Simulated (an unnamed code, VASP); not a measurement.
## Cu in VASP and in the unnamed code

INCAR

```
ALGO = Normal
EDIFF = 1E-6
ENCUT = 520
ISIF = 2
ISMEAR = -1
LASPH = True
LCHARG = False
LREAL = False
LWAVE = False
NBANDS = 24
NELM = 60
PREC = Accurate
SIGMA = 0.1
```

Contents of KPOINTS:

```
k-points
0
Gamma
  10 10 15
```

The input POSCAR:

```
Cu
1.0
    3.9443865667      0.0000000000      0.0000000000
   -1.9721932834      3.4159389691      0.0000000000
    0.0000000000      0.0000000000      2.3679579994
Cu
3
Direct
    1.0000000000      1.0000000000      0.0000000000
    0.3333333333      0.6666666667      0.5000000000
    0.6666666667      0.3333333333      0.5000000000
```

Input for the unnamed code:

```yaml
crystal:
  lattice:
    - [3.9443865667, 0.0, 0.0]
    - [-1.9721932834, 3.4159389691, 0.0]
    - [0.0, 0.0, 2.3679579994]
  atoms:
    - { symbol: Cu, position: [1.0, 1.0, 0.0] }
    - { symbol: Cu, position: [0.3333333333, 0.6666666667, 0.5] }
    - { symbol: Cu, position: [0.6666666667, 0.3333333333, 0.5] }
hamiltonian:
  xc: lda
  pseudopotentials:
    kind: paw
    paw:
      Cu: "pseudopotentials/Cu.paw"
basis:
  ecutwfc: 420
  fft_grid_basis: typed
kpoints:
  mp_grid: { grid: [10, 10, 15], shift: [0, 0, 0] }
magnetization:
  spin_polarized: false
scf:
  occupations: { method: fermi_dirac, width: 0.1 }
  lower_state_search: "off"
output:
  stress: true
```

Alike in both runs: task single point; functional LDA; k mesh 10 × 10 × 15; occupations fermi-dirac, width 0.1 eV; no spin polarisation.

```csv
,VASP,unnamed code
version,VASP 6.6.1,unnamed code
potentials or method,"VASP PAW LDA potentials, release 64 (Cu), cutoff 520 eV","plane waves (420 eV) with PAW, scalar-relativistic"
valence electrons in the cell,33,57
```

|  | VASP | unnamed code | unnamed code less VASP |
| --- | --- | --- | --- |
| pressure (GPa) | 9.3 | 8.2 | -1.10 |
| traceless stress, the component that is largest in VASP (GPa) | -0.17 | -0.09 | +0.079 |

LDA's correlation is that of Perdew and Zunger in VASP and of Perdew and Wang (1992) in the unnamed code. VASP's potentials hold 33 valence electrons a cell and the unnamed code's 57, so a difference there can come from the potentials and not from the codes.

Run times:

|  | VASP | unnamed code |
| --- | --- | --- |
| wall time | not given | 2.3 s |
| run on | 1 core | 2 threads |
| processor | Intel Xeon 6975P-C (Granite Rapids) | Arm Neoverse V2 |
| launch command | `mpirun -np 1 vasp_std > vasp.out` | not recorded |

Each time is that of a single run on a host shared with other jobs, which can slow it. A time includes anything else that the run computed. The unnamed code was a development build. These times show the scale of the cost.
